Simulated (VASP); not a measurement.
# Ti34P (a cell with a defect) in VASP: relaxation of the atoms with PBE

Aim: the relaxation of the atoms of Ti34P (a cell with a defect) with PBE.

Everything below comes from runs of VASP 6.6.1. Logs are shortened: lines on timing, memory, paths and dates and some standing lists are left out, and cuts for length are marked.

### 1 The cell of the first run

The cell holds a defect, 35 atoms: a = 8.818 Å, b = 8.818 Å, c = 9.297 Å, α = 90.00°, β = 90.00°, γ = 120.00°.

### 2 Relaxation of the atoms, PBE

Input file INCAR:

```
SYSTEM = Ti34P
PREC     = Accurate       ! precision mode
ENCUT    = 450            ! plane-wave cutoff, eV
EDIFF    = 1E-7           ! SCF threshold, eV
ISMEAR   = 1              ! smearing method
SIGMA    = 0.1            ! smearing width, eV
LREAL    = Auto         
LASPH    = .True.         ! aspherical terms in the spheres
NELM     = 120            ! most SCF steps
ALGO     = Normal         ! electronic algorithm
ISIF     = 2              ! what is computed and relaxed
LWAVE    = .False.        ! write WAVECAR
LCHARG   = .False.        ! write CHGCAR
GGA      = PE             ! functional
IBRION   = 2              ! ionic algorithm
NSW      = 90             ! ionic steps
EDIFFG   = -0.02          ! ionic threshold
GGA_COMPAT= .False.      
NELMIN   = 4
```

Input file KPOINTS:

```
Automatic mesh
0
Gamma
  1 1 1
  0 0 0
```

Input file POSCAR:

```
Ti34P
1.0
    8.8180724700      0.0000000900      0.0000000000
   -4.4090363100      7.6366747300      0.0000000000
    0.0000000000      0.0000000000      9.2970418700
Ti P
34 1
Direct
    0.1111111100      0.2222222200      0.1250000000
    0.2222222200      0.1111111100      0.3750000000
    0.1111111100      0.2222222200      0.6250000000
    0.2222222200      0.1111111100      0.8750000000
    0.1111111100      0.5555555600      0.1250000000
    0.1111111100      0.5555555600      0.6250000000
    0.2222222200      0.4444444400      0.8750000000
    0.1111111100      0.8888888900      0.1250000000
    0.2222222200      0.7777777800      0.3750000000
    0.1111111100      0.8888888900      0.6250000000
    0.2222222200      0.7777777800      0.8750000000
    0.4444444400      0.2222222200      0.1250000000
    0.5555555600      0.1111111100      0.3750000000
    0.4444444400      0.2222222200      0.6250000000
    0.5555555600      0.1111111100      0.8750000000
    0.4444444400      0.5555555600      0.1250000000
    0.5555555600      0.4444444400      0.3750000000
    0.5555555600      0.4444444400      0.8750000000
    0.4444444400      0.8888888900      0.1250000000
    0.5555555600      0.7777777800      0.3750000000
    0.4444444400      0.8888888900      0.6250000000
    0.5555555600      0.7777777800      0.8750000000
    0.7777777800      0.2222222200      0.1250000000
    0.8888888900      0.1111111100      0.3750000000
    0.7777777800      0.2222222200      0.6250000000
    0.8888888900      0.1111111100      0.8750000000
    0.7777777800      0.5555555600      0.1250000000
    0.8888888900      0.4444444400      0.3750000000
    0.7777777800      0.5555555600      0.6250000000
    0.8888888900      0.4444444400      0.8750000000
    0.7777777800      0.8888888900      0.1250000000
    0.8888888900      0.7777777800      0.3750000000
    0.7777777800      0.8888888900      0.6250000000
    0.8888888900      0.7777777800      0.8750000000
    0.2222222200      0.4444444400      0.3750000000
```

Potentials or basis: VASP PAW PBE potentials, release 64 (Ti_sv, P).

Launch:

```bash
cat potpaw_PBE.64/Ti_sv/POTCAR potpaw_PBE.64/P/POTCAR > POTCAR
mpirun -np 1 vasp_gam > vasp.out
```

OUTCAR:

```text
SYSTEM = Ti34P
   PREC = Accurate
   ENCUT = 450
   EDIFF = 1E-7
   ISMEAR = 1
   LREAL = Auto
   LASPH = .True.
   NELM = 120
   ISIF = 2
   GGA = PE
   IBRION = 2
   NSW = 90
   EDIFFG = -0.02
   NELMIN = 4

 ion  position               nearest neighbor table
   1  0.111  0.222  0.125-   2 2.88   4 2.88  24 2.88  26 2.88   7 2.88  35 2.88
   2  0.222  0.111  0.375-   1 2.88   3 2.88  12 2.88  14 2.88   8 2.88  10 2.88  35 2.94
   3  0.111  0.222  0.625-   2 2.88   4 2.88  24 2.88  26 2.88   7 2.88  35 2.88
   4  0.222  0.111  0.875-   1 2.88   3 2.88  12 2.88  14 2.88   8 2.88  10 2.88
   5  0.111  0.556  0.125-  28 2.88  30 2.88   9 2.88  11 2.88   7 2.88  35 2.88
   6  0.111  0.556  0.625-  28 2.88  30 2.88   9 2.88  11 2.88   7 2.88  35 2.88
   7  0.222  0.444  0.875-  16 2.88   3 2.88   1 2.88   6 2.88   5 2.88
   8  0.111  0.889  0.125-   9 2.88  11 2.88  32 2.88  34 2.88   2 2.88   4 2.88
   9  0.222  0.778  0.375-   8 2.88  10 2.88  19 2.88  21 2.88   5 2.88   6 2.88  35 2.94
  10  0.111  0.889  0.625-   9 2.88  11 2.88  32 2.88  34 2.88   2 2.88   4 2.88
  11  0.222  0.778  0.875-   8 2.88  10 2.88  19 2.88  21 2.88   5 2.88   6 2.88
  12  0.444  0.222  0.125-   2 2.88   4 2.88  17 2.88  18 2.88  13 2.88  15 2.88
  13  0.556  0.111  0.375-  23 2.88  25 2.88  19 2.88  21 2.88  12 2.88  14 2.88
  14  0.444  0.222  0.625-   2 2.88   4 2.88  17 2.88  18 2.88  13 2.88  15 2.88
  15  0.556  0.111  0.875-  23 2.88  25 2.88  19 2.88  21 2.88  12 2.88  14 2.88
  16  0.444  0.556  0.125-   7 2.88  35 2.88  22 2.88  20 2.88  18 2.88  17 2.88
  17  0.556  0.444  0.375-  27 2.88  29 2.88  12 2.88  14 2.88  16 2.88  35 2.94
  18  0.556  0.444  0.875-  27 2.88  29 2.88  12 2.88  14 2.88  16 2.88
  19  0.444  0.889  0.125-   9 2.88  11 2.88  13 2.88  15 2.88  20 2.88  22 2.88
  20  0.556  0.778  0.375-  31 2.88  33 2.88  16 2.88  19 2.88  21 2.88  35 2.94
  21  0.444  0.889  0.625-   9 2.88  11 2.88  13 2.88  15 2.88  20 2.88  22 2.88
  22  0.556  0.778  0.875-  31 2.88  33 2.88  16 2.88  19 2.88  21 2.88
  23  0.778  0.222  0.125-  24 2.88  26 2.88  13 2.88  15 2.88  28 2.88  30 2.88
  24  0.889  0.111  0.375-  23 2.88  25 2.88   1 2.88   3 2.88  31 2.88  33 2.88  35 2.94
  25  0.778  0.222  0.625-  24 2.88  26 2.88  13 2.88  15 2.88  28 2.88  30 2.88
  26  0.889  0.111  0.875-  23 2.88  25 2.88   1 2.88   3 2.88  31 2.88  33 2.88
  27  0.778  0.556  0.125-  17 2.88  18 2.88  32 2.88  34 2.88  28 2.88  30 2.88
  28  0.889  0.444  0.375-   5 2.88   6 2.88  23 2.88  25 2.88  27 2.88  29 2.88  35 2.94
  29  0.778  0.556  0.625-  17 2.88  18 2.88  32 2.88  34 2.88  28 2.88  30 2.88
  30  0.889  0.444  0.875-   5 2.88   6 2.88  23 2.88  25 2.88  27 2.88  29 2.88
  31  0.778  0.889  0.125-  32 2.88  34 2.88  20 2.88  22 2.88  24 2.88  26 2.88
  32  0.889  0.778  0.375-  31 2.88  33 2.88   8 2.88  10 2.88  27 2.88  29 2.88
  33  0.778  0.889  0.625-  32 2.88  34 2.88  20 2.88  22 2.88  24 2.88  26 2.88
  34  0.889  0.778  0.875-  31 2.88  33 2.88   8 2.88  10 2.88  27 2.88  29 2.88
  35  0.222  0.444  0.375-  16 2.88   3 2.88   1 2.88   6 2.88   5 2.88  28 2.94   2 2.94  24 2.94
                            17 2.94   9 2.94  20 2.94

  LATTYP: Found a hexagonal cell.
 ALAT       =     8.8180724700
 C/A-ratio  =     1.0543167911

  Lattice vectors:

 A1 = (   8.8180724700,   0.0000000900,   0.0000000000)
 A2 = (  -4.4090363100,   7.6366747300,   0.0000000000)
 A3 = (   0.0000000000,   0.0000000000,   9.2970418700)

Analysis of symmetry for initial positions (statically):
=====================================================================
 Subroutine PRICEL returns:
 Original cell was already a primitive cell.

 Routine SETGRP: Setting up the symmetry group for a
 hexagonal supercell.

 Subroutine GETGRP returns: Found  2 space group operations
 (whereof  1 operations were pure point group operations)
 out of a pool of 24 trial point group operations.

The static configuration has the point symmetry C_1 .
 The point group associated with its full space group is C_1h.

Analysis of symmetry for dynamics (positions and initial velocities):
=====================================================================
 Subroutine PRICEL returns:
 Original cell was already a primitive cell.

 Routine SETGRP: Setting up the symmetry group for a
 hexagonal supercell.

 Subroutine GETGRP returns: Found  2 space group operations
 (whereof  1 operations were pure point group operations)
 out of a pool of 24 trial point group operations.

The dynamic configuration has the point symmetry C_1 .
 The point group associated with its full space group is C_1h.

 Subroutine INISYM returns: Found  2 space group operations
 (whereof  1 operations are pure point group operations),
 and found     1 'primitive' translations

----------------------------------------------------------------------------------------

                                     Primitive cell

[... 114 lines left out ...]
   k-points           NKPTS =      1   k-points in BZ     NKDIM =      1   number of bands    NBANDS=    247
   number of dos      NEDOS =    301   number of ions     NIONS =     35
   total plane-waves  NPLWV = 262144
   dimension x,y,z NGX =    64 NGY =   64 NGZ =   64
   dimension x,y,z NGXF=   128 NGYF=  128 NGZF=  128
   ions per type =              34   1
   NGX,Y,Z   is equivalent  to a cutoff of  12.07, 12.07, 11.44 a.u.
   NGXF,Y,Z  is equivalent  to a cutoff of  24.13, 24.13, 22.89 a.u.
 SYSTEM =  Ti34P
   PREC   = accura    normal or accurate (medium, high low for compatibility)
   ISTART =      0    job   : 0-new  1-cont  2-samecut
   ICHARG =      2    charge: 1-file 2-atom 10-const
   ISPIN  =      1    spin polarized calculation?
   LNONCOLLINEAR =      F non collinear calculations
   LSORBIT =      F    spin-orbit coupling
   LASPH  =      T    aspherical Exc in radial PAW
   ENCUT  =  450.0 eV  33.07 Ry    5.75 a.u.  15.25 15.25 16.08*2*pi/ulx,y,z
   NELM   =    120;   NELMIN=  4; NELMDL= -5     # of ELM steps
   EDIFF  = 0.1E-06   stopping-criterion for ELM
   LREAL  =      T    real-space projection
   EDIFFG = -.2E-01   stopping-criterion for IOM
   NSW    =     90    number of steps for IOM
   IBRION =      2    ionic relax: 0-MD 1-quasi-New 2-CG
   NFREE  =      1    steps in history (QN), initial steepest desc. (CG)
   ISIF   =      2    stress and relaxation
   ISYM   =      2    0-nonsym 1-usesym 2-fastsym
   POTIM  = 0.5000    time-step for ionic-motion
   TEBEG  =    0.0;   TEEND  =   0.0 temperature during run
   PSTRESS=    0.0 pullay stress
   NELECT =     413.0000    total number of electrons
   NUPDOWN=      -1.0000    fix difference up-down
   EMIN   =  10.00;   EMAX   =-10.00  energy-range for DOS
   EFERMI =   0.00;   METHOD = LEGACY
   ISMEAR =     1;   SIGMA  =   0.10  broadening in eV -4-tet -1-fermi 0-gaus
   EFERMI_NEDOS =   21; number of points for ismear=-14 and -15
   IALGO  =     38    algorithm
   IMIX   =      4    mixing-type and parameters
     AMIX     =   0.40;   BMIX     =  1.00
     AMIX_MAG =   1.60;   BMIX_MAG =  1.00
  volume/ion in A,a.u.               =      17.89       120.71
  Fermi-wavevector in a.u.,A,eV,Ry     =   1.425117  2.693081 27.632877  2.030959
  Thomas-Fermi vector in A             =   2.545536
   LORBIT       =      0    0 simple, 1 ext, 2 COOP (PROOUT), +10 PAW based schemes
   GGA     = PE    functional components
   LHFCALC =     F    Hartree Fock is set to
   AEXX    =    0.0000 exact exchange contribution
   IVDW    =     0    specifies the selected vdW correction
   LEPSILON=     F    determine dielectric tensor
   LRPA    =     F    only Hartree local field effects (RPA)
 conjugate gradient relaxation of ions
 non-spin polarized calculation
 Methfessel and Paxton  Order N= 1 SIGMA  =   0.10
  energy-cutoff  :      450.00
  volume of cell :      626.07
 maximum number of plane-waves:      6773
 NGX is ok and might be reduce to    64
   NGX = 31   NGY = 31   NGZ = 33

--------------------------------------- Ionic step        1  -------------------------------------------

 number of electron     413.0000161 magnetization

 Free energy of the ion-electron system (eV)
  ---------------------------------------------------
  ext. energy  EPLUGINS =         0.00000000
  ---------------------------------------------------
  free energy    TOTEN  =      -271.98923257 eV

  energy without entropy =     -271.97953316  energy(sigma->0) =     -271.98599943

------------------------ aborting loop because EDIFF is reached ----------------------------------------

  FORCE on cell =-STRESS in cart. coord.  units (eV):
  Direction    XX          YY          ZZ          XY          YZ          ZX
  --------------------------------------------------------------------------------------
  -------------------------------------------------------------------------------------
  Total      -14.6262212    -15.2100382    -18.1712155      0.5056003      0.3054465      0.5290495
  in kB      -37.4300127    -38.9240607    -46.5020198      1.2938835      0.7816691      1.3538923
  external PRESSURE =     -40.9520311 kB  Pullay stress =       0.0000000 kB
[... 188 lines left out ...]
  FREE ENERGIE OF THE ION-ELECTRON SYSTEM (eV)
  ---------------------------------------------------
  free  energy   TOTEN  =      -272.3814913966 eV

  energy  without entropy=     -272.3665424092  energy(sigma->0) =     -272.37650840

[... ionic steps 4 to 9 ...]

--------------------------------------- Ionic step       10  -------------------------------------------

 number of electron     413.0000014 magnetization

------------------------ aborting loop because EDIFF is reached ----------------------------------------
[... 133 lines left out ...]
--------------------------------------- Ionic step       12  -------------------------------------------

 number of electron     413.0000012 magnetization

 Free energy of the ion-electron system (eV)
  ---------------------------------------------------
  ext. energy  EPLUGINS =         0.00000000
  ---------------------------------------------------
  free energy    TOTEN  =      -272.54417394 eV

  energy without entropy =     -272.55142939  energy(sigma->0) =     -272.54659242

 E-fermi :   7.8601     XC(G=0): -11.2997

 val. band max:        7.7757536764   @ k =   0.0000   0.0000   0.0000
 cond. band min:       7.8610694735   @ k =   0.0000   0.0000   0.0000
 fundamental gap:      0.0853157971
 Fermi energy:         7.8600720490

 k-point     1 :       0.0000    0.0000    0.0000
  band No.  band energies     occupation
      1     -48.9014      2.00000
      2     -48.8804      2.00000
      3     -48.8671      2.00000
      4     -48.8538      2.00000
      5     -48.8524      2.00000
      6     -48.8233      2.00000
[... 210 lines left out ...]
    217       8.4284     -0.00000
    218       8.4315     -0.00000
 [bands above 218 left out]

------------------------ aborting loop because EDIFF is reached ----------------------------------------

  FORCE on cell =-STRESS in cart. coord.  units (eV):
  Direction    XX          YY          ZZ          XY          YZ          ZX
  --------------------------------------------------------------------------------------
  -------------------------------------------------------------------------------------
  Total      -16.7293116    -14.2307803    -21.4588849     -2.1637917     -0.0050437     -0.0087354
  in kB      -42.8120386    -36.4180385    -54.9155056     -5.5373668     -0.0129073     -0.0223548
  external PRESSURE =     -44.7151942 kB  Pullay stress =       0.0000000 kB
[... 50 lines left out ...]
  FREE ENERGIE OF THE ION-ELECTRON SYSTEM (eV)
  ---------------------------------------------------
  free  energy   TOTEN  =      -272.5441739396 eV

  energy  without entropy=     -272.5514293903  energy(sigma->0) =     -272.54659242

 reached required accuracy - stopping structural energy minimisation
```

It took 47 min on 1 thread of Intel Xeon Platinum 8375C at 2.90GHz (Ice Lake), shared host; peak memory 0.65 GiB.

Results:

| Quantity | Value |
| --- | --- |
| Free energy | -272.5442 eV |
| Energy gained by relaxing | 15.9 meV/atom |
| Ionic steps | 12 |
| Pressure after relaxing | -4.5 GPa |
| Largest force after relaxing | 0.019 eV/Å |
| Band gap on the k mesh | zero (an odd number of electrons rules out a gap without spin polarisation) |

Forces on the atoms (eV/Å):
```
Ti  -0.007 -0.006  0.003
Ti  -0.014  0.001 -0.008
Ti  -0.004 -0.007 -0.007
Ti  -0.001  0.001  0.000
Ti  -0.009 -0.003  0.003
Ti  -0.009  0.000 -0.007
Ti   0.005  0.003 -0.005
Ti  -0.014 -0.008 -0.001
Ti  -0.006 -0.013 -0.008
Ti   0.011  0.006  0.000
Ti   0.000 -0.001  0.000
Ti   0.005 -0.001  0.001
Ti  -0.009 -0.005 -0.001
Ti   0.004  0.001 -0.001
Ti   0.009  0.005 -0.007
Ti  -0.002 -0.001  0.003
Ti  -0.001 -0.001 -0.004
Ti   0.016  0.011 -0.002
Ti   0.002  0.005  0.001
Ti  -0.001  0.000 -0.004
Ti   0.003  0.003 -0.001
Ti   0.017  0.008 -0.002
Ti  -0.008 -0.005  0.011
Ti  -0.006 -0.008  0.000
Ti  -0.003 -0.002  0.005
Ti   0.012 -0.001  0.008
Ti  -0.001  0.000  0.005
Ti  -0.010 -0.001  0.000
Ti   0.010  0.000  0.003
Ti   0.005  0.011  0.008
Ti  -0.001 -0.001  0.005
Ti  -0.006 -0.003  0.002
Ti   0.005  0.008  0.003
Ti   0.010  0.006 -0.009
P   -0.002 -0.001  0.006
```

Step by step:
```csv
step,energy change (eV),largest force (eV/Å),pressure (GPa)
1,0.0000,0.8574,-4.10
2,-0.2456,0.6470,-4.24
3,-0.3923,0.3849,-4.28
4,-0.4497,0.2839,-4.34
5,-0.4926,0.2037,-4.40
6,-0.5227,0.1501,-4.45
7,-0.5332,0.1181,-4.48
8,-0.5468,0.0660,-4.48
9,-0.5494,0.0847,-4.47
10,-0.5535,0.0415,-4.47
11,-0.5535,0.0418,-4.47
12,-0.5549,0.0193,-4.47
```

Final structure:
```yaml
crystal:
  lattice:
    - [8.81807, 0.00000, 0.00000]
    - [-4.40904, 7.63667, 0.00000]
    - [0.00000, 0.00000, 9.29704]
  atoms:
    - { symbol: Ti, position: [0.10996, 0.22665, 0.13100] }
    - { symbol: Ti, position: [0.22237, 0.11077, 0.37360] }
    - { symbol: Ti, position: [0.14185, 0.24214, 0.61738] }
    - { symbol: Ti, position: [0.21945, 0.11099, 0.87209] }
    - { symbol: Ti, position: [0.10996, 0.54997, 0.13100] }
    - { symbol: Ti, position: [0.14185, 0.56638, 0.61738] }
    - { symbol: Ti, position: [0.22003, 0.44335, 0.88183] }
    - { symbol: Ti, position: [0.11175, 0.88921, 0.12273] }
    - { symbol: Ti, position: [0.22237, 0.77826, 0.37360] }
    - { symbol: Ti, position: [0.11441, 0.89054, 0.62289] }
    - { symbol: Ti, position: [0.21945, 0.77513, 0.87209] }
    - { symbol: Ti, position: [0.44629, 0.22288, 0.12277] }
    - { symbol: Ti, position: [0.55515, 0.11091, 0.37317] }
    - { symbol: Ti, position: [0.44683, 0.21415, 0.62797] }
    - { symbol: Ti, position: [0.55586, 0.11126, 0.87600] }
    - { symbol: Ti, position: [0.44225, 0.55446, 0.12948] }
    - { symbol: Ti, position: [0.52842, 0.43284, 0.38070] }
    - { symbol: Ti, position: [0.55351, 0.44345, 0.87509] }
    - { symbol: Ti, position: [0.44629, 0.89007, 0.12277] }
    - { symbol: Ti, position: [0.52842, 0.76225, 0.38070] }
    - { symbol: Ti, position: [0.44683, 0.89935, 0.62797] }
    - { symbol: Ti, position: [0.55351, 0.77673, 0.87509] }
    - { symbol: Ti, position: [0.77367, 0.22017, 0.12178] }
    - { symbol: Ti, position: [0.88943, 0.11604, 0.37780] }
    - { symbol: Ti, position: [0.78313, 0.22490, 0.62830] }
    - { symbol: Ti, position: [0.89281, 0.10957, 0.87320] }
    - { symbol: Ti, position: [0.77093, 0.54552, 0.12682] }
    - { symbol: Ti, position: [0.88943, 0.44005, 0.37780] }
    - { symbol: Ti, position: [0.78803, 0.56163, 0.62192] }
    - { symbol: Ti, position: [0.89281, 0.44990, 0.87320] }
    - { symbol: Ti, position: [0.77093, 0.89207, 0.12682] }
    - { symbol: Ti, position: [0.88259, 0.77463, 0.37251] }
    - { symbol: Ti, position: [0.78803, 0.89307, 0.62192] }
    - { symbol: Ti, position: [0.88401, 0.77534, 0.87513] }
    - { symbol: P, position: [0.21297, 0.43982, 0.37051] }
```

Levels at points of the mesh, in eV from the Fermi level:
| k point | band 203 | band 204 | band 205 | band 206 | band 207 | band 208 | band 209 | band 210 |
| --- | --- | --- | --- | --- | --- | --- | --- | --- |
| (0.00, 0.00, 0.00) | -0.24 | -0.21 | -0.12 | -0.08 | 0.00 | 0.14 | 0.23 | 0.31 |

Caveat: the k points lie up to 0.82 Å⁻¹ apart, too coarse for converged energies and pressures of a metal.
